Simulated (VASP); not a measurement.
**ZrAl5N6: single point with PBE**

ZrAl5N6:

```xyz
12
Lattice="2.9147 0.0000 0.0000 -1.4573 2.5242 0.0000 0.0000 0.0000 15.5529" Properties=species:S:1:pos:R:3 pbc="T T T"
Zr    1.4573    0.8414    7.7765
Al    0.0000    1.6828   10.4811
Al    0.0000    1.6828    0.0000
Al    0.0000    1.6828    5.0719
Al    1.4573    0.8414   13.0164
Al    1.4573    0.8414    2.5365
N     0.0000    0.0000    9.2458
N     0.0000    0.0000   14.2797
N     0.0000    0.0000    3.8149
N     0.0000    0.0000   11.7380
N     0.0000    0.0000    1.2733
N     0.0000    0.0000    6.3071
```

```
Program                : VASP 6.6.1
Task                   : single point
Functional             : PBE
Potentials or basis    : VASP PAW PBE potentials, release 64 (Zr_sv, Al, N)
Cutoff                 : 520 eV
k mesh                 : 6 × 6 × 1
Occupations            : gaussian, width 0.1 eV
Spin                   : collinear spin
Starting moments       : [1.0, 0.0, 0.0, 0.0, 0.0, 0.0, 0.0, 0.0, 0.0, 0.0, 0.0, 0.0] μB
Dipole correction      : no
Further INCAR settings : ALGO = Normal; EDIFF = 1e-06; NBANDS = 44
```

| Item | Value |
| --- | --- |
| Pressure | 0.2 GPa |
| Largest force | 0.212 eV/Å |
| Net moment | 0.85 μB per cell |
| Site moments | Zr +0.47; Al +0.00; N +0.03, +0.00, +0.01 (each value once) μB |
| Valence electrons inside the program's atomic spheres | Zr 10.10; Al 0.67, 0.65, 0.66 (each value once); N 3.79, 3.78 (each value once) |

Forces in eV/Å, atoms in the order of the input:
```
Zr   0.000  0.000  0.000
Al   0.000  0.000 -0.043
Al   0.000  0.000  0.000
Al   0.000  0.000  0.043
Al   0.000  0.000 -0.030
Al   0.000  0.000  0.030
N    0.000  0.000  0.212
N    0.000  0.000  0.036
N    0.000  0.000 -0.047
N    0.000  0.000  0.047
N    0.000  0.000 -0.036
N    0.000  0.000 -0.212
```

Stress tensor (GPa, compression positive):
```
-0.20  0.00  0.00
 0.00 -0.20  0.00
 0.00  0.00  1.05
```

Levels at points of the mesh, in eV from the Fermi level:
Spin up:
| k point | band 27 | band 28 | band 29 | band 30 | band 31 | band 32 |
| --- | --- | --- | --- | --- | --- | --- |
| (0.00, 0.00, 0.00) | -1.04 | -1.04 | 0.05 | 1.91 | 2.64 | 2.64 |
| (0.50, 0.00, 0.00) | -2.30 | -0.80 | -0.31 | 0.20 | 1.20 | 2.81 |
Spin down:
```tsv
k point	band 25	band 26	band 27	band 28	band 29	band 30	band 31	band 32
(0.00, 0.00, 0.00)	-1.38	-1.24	-1.04	-1.04	0.64	2.01	2.74	3.12
(0.50, 0.00, 0.00)	-2.60	-2.34	-2.27	-0.77	0.06	0.53	1.29	2.83
```

It took 110 s on 1 thread of Intel(R) Xeon(R) Platinum 8259CL CPU @ 2.50GHz (Skylake/Cascade Lake) (shared host), peak memory 0.32 GiB.

Caveat: the k points lie up to 0.41 Å⁻¹ apart; a moment this small can come from the mesh or the smearing.
